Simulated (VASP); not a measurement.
# SrO (Fm-3m) in VASP: further runs, part 2 of 2

VASP 6.6.1. The steps go on from the part before.

## (3) Elastic constants, PBEsol

This run uses another cell than the first one, of 16.16 Å³/atom.

Input file INCAR:

```
SYSTEM = SrO
ALGO = Normal
EDIFF = 1E-8
ENCUT = 600
GGA = PS
IBRION = 6
ISIF = 3
ISMEAR = 0
LASPH = .True.
LCHARG = .False.
LREAL = .False.
LWAVE = .False.
NBANDS = 15
NELM = 100
NFREE = 2
NSW = 1
POTIM = 0.015
PREC = Accurate
SIGMA = 0.01
```

Input file KPOINTS:

```
k-points
0
Gamma
  8 8 8
  0 0 0
```

Input file POSCAR:

```
SrO
1.0
    0.0000000000      2.5281230563      2.5281230563
    2.5281230563      0.0000000000      2.5281230563
    2.5281230563      2.5281230563      0.0000000000
Sr O
1 1
Direct
    0.5000000000      0.5000000000      0.5000000000
    0.0000000000      0.0000000000      0.0000000000
```

Potentials or basis: VASP PAW PBE potentials, release 64 (Sr_sv, O).

Started as:

```
$ cat potpaw_PBE.64/Sr_sv/POTCAR potpaw_PBE.64/O/POTCAR > POTCAR
$ mpirun -np 1 vasp_std > vasp.out
```

OUTCAR:

```text
SYSTEM = SrO
   EDIFF = 1E-8
   ENCUT = 600
   GGA = PS
   IBRION = 6
   ISIF = 3
   ISMEAR = 0
   LASPH = .True.
   LREAL = .False.
   NELM = 100
   NFREE = 2
   NSW = 1
   POTIM = 0.015
   PREC = Accurate

 ion  position               nearest neighbor table
   1  0.500  0.500  0.500-   2 2.53   2 2.53   2 2.53   2 2.53   2 2.53   2 2.53
   2  0.000  0.000  0.000-   1 2.53   1 2.53   1 2.53   1 2.53   1 2.53   1 2.53

  LATTYP: Found a face centered cubic cell.
 ALAT       =     5.0562461126

  Lattice vectors:

 A1 = (   0.0000000000,   2.5281230563,   2.5281230563)
 A2 = (   2.5281230563,   0.0000000000,   2.5281230563)
 A3 = (   2.5281230563,   2.5281230563,   0.0000000000)

Analysis of symmetry for initial positions (statically):
=====================================================================
 Subroutine PRICEL returns:
 Original cell was already a primitive cell.

 Routine SETGRP: Setting up the symmetry group for a
 face centered cubic supercell.

 Subroutine GETGRP returns: Found 48 space group operations
 (whereof 48 operations were pure point group operations)
 out of a pool of 48 trial point group operations.

The static configuration has the point symmetry O_h .
[... 801 lines left out ...]
  -------------------------------------------------------------------------------------
  Total        0.9491623      0.9424536      0.9424536      0.0000000     -0.0000000      0.0000000
  in kB       47.0572397     46.7246368     46.7246368      0.0000000     -0.0000000      0.0000000
  external PRESSURE =      46.8355045 kB  Pullay stress =       0.0000000 kB
[... 17 lines left out ...]
  FREE ENERGIE OF THE ION-ELECTRON SYSTEM (eV)
  ---------------------------------------------------
  free  energy   TOTEN  =       -12.6183165657 eV

  energy  without entropy=      -12.6183165657  energy(sigma->0) =      -12.61831657

 INTERNAL STRAIN TENSORS FROM STRAINED CELLS
 ============================================

 INTERNAL STRAIN TENSOR FOR ION    1 for displacements in x,y,z  (eV/Angst):
          X           Y           Z          XY          YZ          ZX
  --------------------------------------------------------------------------------
  x     0.00000     0.00000     0.00000    -0.00000     0.00000     0.00000
  y    -0.00000     0.00000     0.00000    -0.00000     0.00000     0.00000
  z    -0.00000     0.00000    -0.00000     0.00000    -0.00000     0.00000

 INTERNAL STRAIN TENSORS FROM DISPLACED ATOMS
 ============================================

 INTERNAL STRAIN TENSOR FOR ION    1 for displacements in x,y,z  (eV/Angst):
          X           Y           Z          XY          YZ          ZX
  --------------------------------------------------------------------------------
  x     0.00000     0.00000     0.00000     0.00000     0.00000     0.00000
  y     0.00000     0.00000     0.00000     0.00000     0.00000     0.00000
  z     0.00000     0.00000     0.00000     0.00000     0.00000     0.00000

 INTERNAL STRAIN TENSOR FOR ION    2 for displacements in x,y,z  (eV/Angst):
          X           Y           Z          XY          YZ          ZX
  --------------------------------------------------------------------------------
  x     0.00000     0.00000     0.00000     0.00000     0.00000     0.00000
  y     0.00000     0.00000     0.00000     0.00000     0.00000     0.00000
  z     0.00000     0.00000     0.00000     0.00000     0.00000     0.00000

 Eigenvectors and eigenvalues of the dynamical matrix
 ----------------------------------------------------

   1 f  =    7.006654 THz    44.024104 2PiTHz  233.716814 cm-1    28.977179 meV
             X         Y         Z           dx          dy          dz
      2.528123  2.528123  2.528123    -0.393226    0.000000    0.000000
      0.000000  0.000000  0.000000     0.919442    0.000000    0.000000
[... 21 lines left out ...]
   6 f/i=    0.002099 THz     0.013190 2PiTHz    0.070025 cm-1     0.008682 meV
             X         Y         Z           dx          dy          dz
      2.528123  2.528123  2.528123     0.000000    0.000000    0.919442
      0.000000  0.000000  0.000000     0.000000    0.000000    0.393226

--------------------------------------------------------------------------------------------------------

 ELASTIC MODULI CONTR FROM IONIC RELAXATION (kBar)
 Direction    XX          YY          ZZ          XY          YZ          ZX
 --------------------------------------------------------------------------------
 XX           0.0000      0.0000      0.0000      0.0000      0.0000      0.0000
 YY           0.0000      0.0000      0.0000      0.0000      0.0000      0.0000
 ZZ           0.0000      0.0000      0.0000      0.0000      0.0000      0.0000
 XY           0.0000      0.0000      0.0000      0.0000      0.0000      0.0000
 YZ           0.0000      0.0000      0.0000      0.0000      0.0000      0.0000
 ZX           0.0000      0.0000      0.0000      0.0000      0.0000      0.0000
 --------------------------------------------------------------------------------

 TOTAL ELASTIC MODULI (kBar)
 Direction    XX          YY          ZZ          XY          YZ          ZX
 --------------------------------------------------------------------------------
 XX        2279.7592    507.6413    507.6413      0.0000     -0.0000     -0.0000
 YY         507.6413   2279.7592    507.6413      0.0000      0.0000      0.0000
 ZZ         507.6413    507.6413   2279.7592     -0.0000      0.0000      0.0000
 XY           0.0000      0.0000     -0.0000    536.7767      0.0000      0.0000
 YZ          -0.0000      0.0000      0.0000      0.0000    536.7767      0.0000
 ZX          -0.0000      0.0000      0.0000      0.0000      0.0000    536.7767
 --------------------------------------------------------------------------------
```

stdout:

```text
POSCAR found type information on POSCAR SrO
 POSCAR found :  2 types and       2 ions
 scaLAPACK will be used
 -----------------------------------------------------------------------------
|                                                                             |
|                                                                             |
|     You enforced a specific xc type in the INCAR file but a different       |
|     I HOPE YOU KNOW WHAT YOU ARE DOING!                                     |
[... 32 lines left out ...]
 Finite differences progress:
 bond charge predicted
 Finite differences progress:
 bond charge predicted
 Finite differences progress:
 bond charge predicted
 Finite differences progress:
 bond charge predicted
 Finite differences progress:
 bond charge predicted
 Finite differences progress:
 bond charge predicted
 Finite differences progress:
```

Run time: 20 min. Hardware: 1 thread of Intel Xeon 8259CL, shared host; peak memory 0.3 GiB.

What came out:

* Elastic constants C11, C12, C44: 233, 55, 54 GPa
* Voigt bulk modulus: 115 GPa
* Highest phonon frequency at Γ, LO-TO splitting left out: 234 cm⁻¹

Phonon frequencies in cm⁻¹ (negative: imaginary):
| q point | frequencies |
| --- | --- |
| (0.000, 0.000, 0.000) | 0 0 0 234 234 234 |

Elastic tensor in Voigt notation (GPa, in the Cartesian axes of the cell as first typed):
```
233  55  55   0   0   0
 55 233  55   0   0   0
 55  55 233   0   0   0
  0   0   0  54   0   0
  0   0   0   0  54   0
  0   0   0   0   0  54
```

Clamped-ion elastic tensor (GPa):
```
233  55  55   0   0   0
 55 233  55   0   0   0
 55  55 233   0   0   0
  0   0   0  54   0   0
  0   0   0   0  54   0
  0   0   0   0   0  54
```

Note on the elastic constants: the cell is under a pressure of 4.7 GPa, the mean of the first three numbers on the first "in kB" line of OUTCAR. That line isn't among those quoted here. By convention, VASP's IBRION = 6 tables give the curvature of the energy in logarithmic strain, while the moduli and stability follow from the slopes of stress against strain. In a stressed cell the two differ by the pressure in the nine constants of the upper-left block (C11, C12, …, C33). So 4.7 GPa was added to those nine, and the others, such as C44, are unchanged. That makes C11 233 GPa in place of 228, and the Voigt bulk modulus 115 GPa in place of 110. The table in the OUTCAR excerpt is as VASP printed it.

Caveat: the cell is under stress, which shifts elastic constants; the PAW data sets were made with another functional, which shifts forces and pressure a little.

## (4) Elastic constants, PBEsol

This run uses another cell than the first one, of 16.46 Å³/atom.

Input file INCAR:

```
SYSTEM = SrO
ALGO = Normal ; EDIFF = 1E-8
ENCUT = 600 ; GGA = PS
IBRION = 6 ; ISIF = 3
ISMEAR = 0 ; LASPH = .TRUE.
LCHARG = .FALSE. ; LREAL = .FALSE.
LWAVE = .FALSE. ; NBANDS = 15
NELM = 100 ; NFREE = 2
NSW = 1 ; POTIM = 0.015
PREC = Accurate ; SIGMA = 0.01
```

Input file KPOINTS:

```
k-points
0
G
  8 8 8
  0 0 0
```

Input file POSCAR:

```
SrO
1.0
    0.0000000000      2.5438864622      2.5438864622
    2.5438864622      0.0000000000      2.5438864622
    2.5438864622      2.5438864622      0.0000000000
Sr O
1 1
Direct
    0.5000000000      0.5000000000      0.5000000000
    0.0000000000      0.0000000000      0.0000000000
```

Started as:

```
$ cat potpaw_PBE.64/Sr_sv/POTCAR potpaw_PBE.64/O/POTCAR > POTCAR
$ mpirun -np 1 vasp_std > vasp.out
```

Wall time 18 min (1 thread of Intel Xeon 8259CL, shared host); peak memory 0.3 GiB.

Results (log left out):

```yaml
Elastic_constants_C11_C12_C44: 212, 52, 54 GPa
Voigt_bulk_modulus: 105 GPa
Highest_phonon_frequency_at_Γ_LO-TO_splitting_left_out: 222 cm⁻¹
```

Phonon frequencies in cm⁻¹ (negative: imaginary):
```tsv
q point	frequencies
(0.000, 0.000, 0.000)	0 0 0 222 222 222
```

Elastic tensor in Voigt notation (GPa, in the Cartesian axes of the cell as first typed):
```
212  52  52   0   0   0
 52 212  52   0   0   0
 52  52 212   0   0   0
  0   0   0  54   0   0
  0   0   0   0  54   0
  0   0   0   0   0  54
```

Clamped-ion elastic tensor (GPa):
```
212  52  52   0   0   0
 52 212  52   0   0   0
 52  52 212   0   0   0
  0   0   0  54   0   0
  0   0   0   0  54   0
  0   0   0   0   0  54
```

Note on the elastic constants: here the cell is under a pressure of 2.6 GPa, so 2.6 GPa was added to the nine constants of the upper-left block (C11, C12, …, C33). That makes C11 212 GPa in place of 210, and the Voigt bulk modulus 105 GPa in place of 103.

Caveat: the cell is under stress, which shifts elastic constants; the PAW data sets were made with another functional, which shifts forces and pressure a little.

## (5) Elastic constants, PBEsol

This run uses another cell than the first one, of 16.63 Å³/atom.

Input file INCAR:

```
PREC = Accurate
ENCUT = 600
EDIFF = 1E-8
ISMEAR = 0
SIGMA = 0.01
LREAL = F
LASPH = T
NELM = 60
ALGO = Normal
ISIF = 3
LWAVE = F
LCHARG = F
GGA = PS
IBRION = 6
NFREE = 2
POTIM = 0.015
NSW = 1
```

Input file KPOINTS:

```
Automatic mesh
0
Gamma
  8 8 8
```

Input file POSCAR:

```
SrO
1.0
    0.0000000000      2.5523324856      2.5523324856
    2.5523324856      0.0000000000      2.5523324856
    2.5523324856      2.5523324856      0.0000000000
Sr O
1 1
Direct
    0.5000000000      0.5000000000      0.5000000000
    0.0000000000      0.0000000000      0.0000000000
```

Started as:

```
$ cat potpaw_PBE.64/Sr_sv/POTCAR potpaw_PBE.64/O/POTCAR > POTCAR
$ mpirun -np 1 vasp_std > vasp.out
```

Run time: 15 min. Hardware: 1 thread of Intel Xeon 8259CL, shared host; peak memory 0.29 GiB.

Results (log left out):

```yaml
Elastic_constants_C11_C12_C44: 202, 50, 54 GPa
Voigt_bulk_modulus: 101 GPa
Highest_phonon_frequency_at_Γ_LO-TO_splitting_left_out: 216 cm⁻¹
```

Phonon frequencies in cm⁻¹ (negative: imaginary):
| q point | frequencies |
| --- | --- |
| (0.000, 0.000, 0.000) | 0 0 0 216 216 216 |

Elastic tensor in Voigt notation (GPa, in the Cartesian axes of the cell as first typed):
```
202  50  50   0   0   0
 50 202  50   0   0   0
 50  50 202   0   0   0
  0   0   0  54   0   0
  0   0   0   0  54   0
  0   0   0   0   0  54
```

Clamped-ion elastic tensor (GPa):
```
202  50  50   0   0   0
 50 202  50   0   0   0
 50  50 202   0   0   0
  0   0   0  54   0   0
  0   0   0   0  54   0
  0   0   0   0   0  54
```

Note on the elastic constants: here the cell is under a pressure of 1.6 GPa, so 1.6 GPa was added to the nine constants of the upper-left block (C11, C12, …, C33). That makes C11 202 GPa in place of 200, and the Voigt bulk modulus 101 GPa in place of 99.

Caveat: the cell is under stress, which shifts elastic constants; the PAW data sets were made with another functional, which shifts forces and pressure a little.
